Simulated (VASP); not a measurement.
# Si (Fd-3m) in VASP: a series of runs

Si is run at these levels: LDA; tasks: relaxation of cell and atoms.

Everything below comes from runs of VASP 6.6.1. Logs are shortened: lines on timing, memory, paths and dates and some standing lists are left out, and cuts for length are marked.

### Step 1. The cell of the first run

It takes space group Fd-3m (No. 227, cubic). Conventional cell: a = 5.430 Å, b = 5.430 Å, c = 5.430 Å, α = 90.00°, β = 90.00°, γ = 90.00°. Within 3.1 Å of Si (site symmetry -43m) lie 4 Si at 2.35 Å.

### Step 2. Relaxation of cell and atoms, LDA, target pressure 10 GPa, at which the enthalpy is minimised

Input file INCAR:

```
ALGO = Normal
EDIFF = 1E-7
EDIFFG = -0.01
ENCUT = 500
GGA = CA
GGA_COMPAT = F
IBRION = 2
ISIF = 3
ISMEAR = 1
LASPH = T
LCHARG = F
LREAL = F
LWAVE = F
NELM = 120
NELMIN = 4
NSW = 80
PREC = Accurate
PSTRESS = 100.0
SIGMA = 0.02
```

Input file KPOINTS:

```
k-points
0
Gamma
  8 8 8
```

Input file POSCAR:

```
Si
1.0
    0.0000000000      2.7150000000      2.7150000000
    2.7150000000      0.0000000000      2.7150000000
    2.7150000000      2.7150000000      0.0000000000
Si
2
Direct
    0.0000000000      0.0000000000      0.0000000000
    0.2500000000      0.2500000000      0.2500000000
```

Potentials or basis: VASP PAW LDA potentials, release 64 (Si).

Run with:

```sh
$ cat potpaw_LDA.64/Si/POTCAR > POTCAR
$ mpirun -np 1 vasp_std > vasp.out
```

OUTCAR:

```text
EDIFF = 1E-7
   EDIFFG = -0.01
   ENCUT = 500
   GGA = CA
   IBRION = 2
   ISIF = 3
   ISMEAR = 1
   LASPH = T
   LREAL = F
   NELM = 120
   NELMIN = 4
   NSW = 80
   PREC = Accurate
   PSTRESS = 100.0

 ion  position               nearest neighbor table
   1  0.000  0.000  0.000-   2 2.35   2 2.35   2 2.35   2 2.35
   2  0.250  0.250  0.250-   1 2.35   1 2.35   1 2.35   1 2.35

  LATTYP: Found a face centered cubic cell.
 ALAT       =     5.4300000000

  Lattice vectors:

 A1 = (   0.0000000000,   2.7150000000,   2.7150000000)
 A2 = (   2.7150000000,   0.0000000000,   2.7150000000)
 A3 = (   2.7150000000,   2.7150000000,   0.0000000000)

Analysis of symmetry for initial positions (statically):
=====================================================================
 Subroutine PRICEL returns:
 Original cell was already a primitive cell.

 Routine SETGRP: Setting up the symmetry group for a
 face centered cubic supercell.

 Subroutine GETGRP returns: Found 48 space group operations
 (whereof 24 operations were pure point group operations)
 out of a pool of 48 trial point group operations.

The static configuration has the point symmetry T_d .
 The point group associated with its full space group is O_h .

Analysis of symmetry for dynamics (positions and initial velocities):
=====================================================================
 Subroutine PRICEL returns:
 Original cell was already a primitive cell.

 Routine SETGRP: Setting up the symmetry group for a
 face centered cubic supercell.

 Subroutine GETGRP returns: Found 48 space group operations
 (whereof 24 operations were pure point group operations)
 out of a pool of 48 trial point group operations.

The dynamic configuration has the point symmetry T_d .
 The point group associated with its full space group is O_h .

 Subroutine INISYM returns: Found 48 space group operations
 (whereof 24 operations are pure point group operations),
 and found     1 'primitive' translations

----------------------------------------------------------------------------------------

                                     Primitive cell

  volume of cell :      40.0258

  direct lattice vectors                    reciprocal lattice vectors
     0.000000000  2.715000000  2.715000000    -0.184162063  0.184162063  0.184162063
     2.715000000  0.000000000  2.715000000     0.184162063 -0.184162063  0.184162063
     2.715000000  2.715000000  0.000000000     0.184162063  0.184162063 -0.184162063

  length of vectors
     3.839589822  3.839589822  3.839589822     0.318978049  0.318978049  0.318978049

  position of ions in fractional coordinates (direct lattice)
     0.000000000  0.000000000  0.000000000
     0.250000000  0.250000000  0.250000000

  ion indices of the primitive-cell ions
   primitive index   ion index
                 1           1
                 2           2

----------------------------------------------------------------------------------------

 KPOINTS: k-points

Automatic generation of k-mesh.
 Grid dimensions read from file:
 generate k-points for:    8    8    8

 Generating k-lattice:

  Cartesian coordinates                     Fractional coordinates (reciprocal lattice)
    -0.023020258  0.023020258  0.023020258     0.125000000  0.000000000  0.000000000
     0.023020258 -0.023020258  0.023020258     0.000000000  0.125000000  0.000000000
     0.023020258  0.023020258 -0.023020258     0.000000000  0.000000000  0.125000000

  Length of vectors
     0.039872256  0.039872256  0.039872256

  Shift w.r.t. Gamma in fractional coordinates (k-lattice)
     0.000000000  0.000000000  0.000000000

 Subroutine IBZKPT returns following result:
 ===========================================

 Found     29 irreducible k-points:

 Following reciprocal coordinates:
            Coordinates               Weight
  0.000000  0.000000  0.000000      1.000000
  0.125000  0.000000  0.000000      8.000000
  0.250000  0.000000  0.000000      8.000000
  0.375000  0.000000  0.000000      8.000000
  0.500000  0.000000  0.000000      4.000000
  0.125000  0.125000  0.000000      6.000000
[... 16 lines left out ...]
  0.500000  0.250000  0.125000     48.000000
 -0.375000  0.250000  0.125000     24.000000
 [... further k-points ...]
   k-points           NKPTS =     29   k-points in BZ     NKDIM =     29   number of bands    NBANDS=      8
   number of dos      NEDOS =    301   number of ions     NIONS =      2
   total plane-waves  NPLWV =  21952
   dimension x,y,z NGX =    28 NGY =   28 NGZ =   28
   dimension x,y,z NGXF=    56 NGYF=   56 NGZF=   56
   ions per type =               2
   NGX,Y,Z   is equivalent  to a cutoff of  12.12, 12.12, 12.12 a.u.
   NGXF,Y,Z  is equivalent  to a cutoff of  24.25, 24.25, 24.25 a.u.
 SYSTEM =  unknown system
   PREC   = accura    normal or accurate (medium, high low for compatibility)
   ISTART =      0    job   : 0-new  1-cont  2-samecut
   ICHARG =      2    charge: 1-file 2-atom 10-const
   ISPIN  =      1    spin polarized calculation?
   LNONCOLLINEAR =      F non collinear calculations
   LSORBIT =      F    spin-orbit coupling
   LASPH  =      T    aspherical Exc in radial PAW
   ENCUT  =  500.0 eV  36.75 Ry    6.06 a.u.   7.00  7.00  7.00*2*pi/ulx,y,z
   NELM   =    120;   NELMIN=  4; NELMDL= -5     # of ELM steps
   EDIFF  = 0.1E-06   stopping-criterion for ELM
   LREAL  =      F    real-space projection
   EDIFFG = -.1E-01   stopping-criterion for IOM
   NSW    =     80    number of steps for IOM
   IBRION =      2    ionic relax: 0-MD 1-quasi-New 2-CG
   NFREE  =      1    steps in history (QN), initial steepest desc. (CG)
   ISIF   =      3    stress and relaxation
   ISYM   =      2    0-nonsym 1-usesym 2-fastsym
   POTIM  = 0.5000    time-step for ionic-motion
   TEBEG  =    0.0;   TEEND  =   0.0 temperature during run
   PSTRESS=  100.0 pullay stress
   NELECT =       8.0000    total number of electrons
   NUPDOWN=      -1.0000    fix difference up-down
   EMIN   =  10.00;   EMAX   =-10.00  energy-range for DOS
   EFERMI =   0.00;   METHOD = LEGACY
   ISMEAR =     1;   SIGMA  =   0.02  broadening in eV -4-tet -1-fermi 0-gaus
   EFERMI_NEDOS =   21; number of points for ismear=-14 and -15
   IALGO  =     38    algorithm
   IMIX   =      4    mixing-type and parameters
     AMIX     =   0.40;   BMIX     =  1.00
     AMIX_MAG =   1.60;   BMIX_MAG =  1.00
  volume/ion in A,a.u.               =      20.01       135.05
  Fermi-wavevector in a.u.,A,eV,Ry     =   0.957176  1.808800 12.465458  0.916185
  Thomas-Fermi vector in A             =   2.086170
   LORBIT       =      0    0 simple, 1 ext, 2 COOP (PROOUT), +10 PAW based schemes
   GGA     = CA    functional components
   LHFCALC =     F    Hartree Fock is set to
   AEXX    =    0.0000 exact exchange contribution
   IVDW    =     0    specifies the selected vdW correction
   LEPSILON=     F    determine dielectric tensor
   LRPA    =     F    only Hartree local field effects (RPA)
 conjugate gradient relaxation of ions
 non-spin polarized calculation
 Methfessel and Paxton  Order N= 1 SIGMA  =   0.02
  energy-cutoff  :      500.00
  volume of cell :       40.03
 maximum number of plane-waves:      1036
   NGX = 13   NGY = 13   NGZ = 13

--------------------------------------- Ionic step        1  -------------------------------------------

 number of electron       8.0000001 magnetization

 Free energy of the ion-electron system (eV)
  ---------------------------------------------------
  ext. energy  EPLUGINS =         0.00000000
  ---------------------------------------------------
  free energy    TOTEN  =       -11.91293348 eV

  energy without entropy =      -11.91294027  energy(sigma->0) =      -11.91293574

------------------------ aborting loop because EDIFF is reached ----------------------------------------

  FORCE on cell =-STRESS in cart. coord.  units (eV):
  Direction    XX          YY          ZZ          XY          YZ          ZX
  --------------------------------------------------------------------------------------
  -------------------------------------------------------------------------------------
  Total       -0.3507635     -0.3507635     -0.3507635     -0.0000000     -0.0000000      0.0000000
  in kB      -14.0405923    -14.0405923    -14.0405923     -0.0000000     -0.0000000      0.0000000
  external PRESSURE =    -114.0405923 kB  Pullay stress =     100.0000000 kB
[... 23 lines left out ...]
  enthalpy is  TOTEN    =        -9.4147236331 eV   P V=        2.4982098424

--------------------------------------- Ionic step        2  -------------------------------------------

 number of electron       8.0000000 magnetization

 E-fermi :   8.1965     XC(G=0): -10.4331

 val. band max:        8.1796457854   @ k =   0.0000   0.0000   0.0000
 cond. band min:       8.2941255654   @ k =   0.5000   0.5000   0.0000
 fundamental gap:      0.1144797799
 Fermi energy:         8.1964834281

 k-point     1 :       0.0000    0.0000    0.0000
  band No.  band energies     occupation
      1      -5.3788      2.00000
      2       8.1796      2.00000
      3       8.1796      2.00000
      4       8.1796      2.00000
      5      10.7650      0.00000
      6      10.7650      0.00000
      7      10.7650      0.00000
      8      14.0010      0.00000
[... 326 lines left out ...]
  enthalpy is  TOTEN    =        -9.5633202145 eV   P V=        2.2631668445

--------------------------------------- Ionic step        4  -------------------------------------------

 number of electron       7.9999999 magnetization

 Free energy of the ion-electron system (eV)
  ---------------------------------------------------
  ext. energy  EPLUGINS =         0.00000000
  ---------------------------------------------------
  free energy    TOTEN  =       -11.82182193 eV

  energy without entropy =      -11.82182872  energy(sigma->0) =      -11.82182419

 E-fermi :   6.8705     XC(G=0):  -9.9910

 val. band max:        6.8536914318   @ k =   0.0000   0.0000   0.0000
 cond. band min:       7.1979194292   @ k =   0.3750   0.3750   0.0000
 fundamental gap:      0.3442279973
 Fermi energy:         6.8705290705

 k-point     1 :       0.0000    0.0000    0.0000
  band No.  band energies     occupation
      1      -5.8261      2.00000
      2       6.8537      2.00000
      3       6.8537      2.00000
      4       6.8537      2.00000
      5       9.4143      0.00000
      6       9.4143      0.00000
      7       9.4143      0.00000
      8      11.2616      0.00000
[... 282 lines left out ...]
  FREE ENERGIE OF THE ION-ELECTRON SYSTEM (eV)
  ---------------------------------------------------
  free  energy   TOTEN  =       -11.8218219271 eV

  energy  without entropy=      -11.8218287216  energy(sigma->0) =      -11.82182419

  enthalpy is  TOTEN    =        -9.5634052611 eV   P V=        2.2584166661

 reached required accuracy - stopping structural energy minimisation
```

Wall time 22 s (1 thread of Intel Xeon 8481C, shared host); peak memory 0.13 GiB.

What came out:

| Item | Value |
| --- | --- |
| Free energy | -11.8218 eV |
| Relaxed volume | 18.09 Å³/atom |
| Relaxed cell | a = 3.713 Å, b = 3.713 Å, c = 3.713 Å, α = 60.00°, β = 60.00°, γ = 60.00° |
| Space group after relaxing (to 0.1 Å) | Fd-3m (No. 227) |
| Energy change on relaxing (the run minimises the enthalpy) | +45.6 meV/atom |
| Ionic steps | 4 |
| Pressure after relaxing | 10.0 GPa |
| Band gap on the k mesh | 0.34 eV (least direct gap 2.56 eV) |

The path:
```tsv
step	energy change (eV)	largest force (eV/Å)	pressure (GPa)	volume (Å³)
1	0.0000	0.0000	-1.40	40.03
2	0.5400	0.0000	28.96	32.33
3	0.0864	0.0000	9.68	36.26
4	0.0911	0.0000	9.96	36.18
```

Final structure:
```yaml
crystal:
  lattice:
    - [0.00000, 2.62519, 2.62519]
    - [2.62519, 0.00000, 2.62519]
    - [2.62519, 2.62519, 0.00000]
  atoms:
    - { symbol: Si, position: [0.00000, 0.00000, 0.00000] }
    - { symbol: Si, position: [0.25000, 0.25000, 0.25000] }
```

Caveat: the cell is relaxed towards a set pressure, so the run minimises the enthalpy, not the energy.

[end of part 1 of 2]
